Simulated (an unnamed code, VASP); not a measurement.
**Two plane-wave programs on Ir**

File INCAR:

```
SYSTEM = Ir
  ALGO = Normal
  EDIFF = 1E-6
  ENCUT = 560
  GGA_COMPAT = .False.
  ISIF = 2
  ISMEAR = 0
  LASPH = .True.
  LCHARG = .True.
  LELF = .True.
  LREAL = .False.
  LVHAR = .True.
  LWAVE = .False.
  NBANDS = 14
  NELM = 120
  PREC = Accurate
  SIGMA = 0.15
```

The input KPOINTS:

```
k-points
0
Gamma
  22 22 22
  0 0 0
```

Contents of POSCAR:

```
Ir
1.0
    0.0000000000      2.1476513608      1.4597586300
    2.1476513608      0.0000000000      1.4597586300
    2.1476513608      2.1476513608      0.0000000000
Ir
1
Direct
    0.0000000000      0.0000000000      0.0000000000
```

Input for the unnamed code:

```yaml
crystal:
  lattice:
    - [0.0, 2.1476513608, 1.45975863]
    - [2.1476513608, 0.0, 1.45975863]
    - [2.1476513608, 2.1476513608, 0.0]
  atoms:
    - { symbol: Ir, position: [0.0, 0.0, 0.0] }
basis:
  ecutwfc: 420
kpoints:
  mp_grid: { grid: [22, 22, 22] }
hamiltonian:
  xc: lda
  pseudopotentials: { kind: paw, paw: { folder: soft_1 } }
scf:
  occupations: { method: gaussian, width: 0.15 }
output:
  forces: true
  stress: true
  eigenvalues: true
```

Alike in both runs: task single point; functional LDA; k mesh 22 × 22 × 22; occupations gaussian, width 0.15 eV; no spin polarisation.

|  | VASP | unnamed code |
| --- | --- | --- |
| version | VASP 6.6.1 | unnamed code |
| potentials or method | VASP PAW LDA potentials, release 64 (Ir_sv_GW) | scalar-relativistic, plane waves, PAW |
| plane-wave cutoff (eV) | 560 | 420 |
| valence electrons in the cell | 17 | 17 |

```tsv
	VASP	unnamed code	unnamed code less VASP
gap on the k mesh at the Fermi level (eV)	none	none	-
pressure (GPa)	24.9	25.3	+0.37
traceless stress, the component that is largest in VASP (GPa)	-18.09	-18.29	-0.198
```

The unnamed code warns that its potentials were made for another functional, while VASP's fit it. LDA's correlation is that of Perdew and Zunger in VASP and of Perdew and Wang (1992) in the unnamed code. A gap of «none» marks a metal or a gap that the smearing closes.

Spin-orbit coupling is off throughout.

Cost of the runs:

|  | unnamed code | VASP |
| --- | --- | --- |
| wall time | 8.1 s | not given |
| run on | 1 thread | 1 core |
| processor | Intel Xeon Platinum 8223CL (Skylake/Cascade Lake) | AMD EPYC 9R45 (Zen 5) |
| launch command | `dft run input.yaml --threads 1 --pin off --max-ram 2048MiB --backend cpu --events-out ev --progress --plain --runs-dir out` | `mpirun -np 1 vasp_std > vasp.out` |

Each time is that of a single run on a shared host, so it is rough. A time includes anything else that the run computed. The unnamed code was a development build.
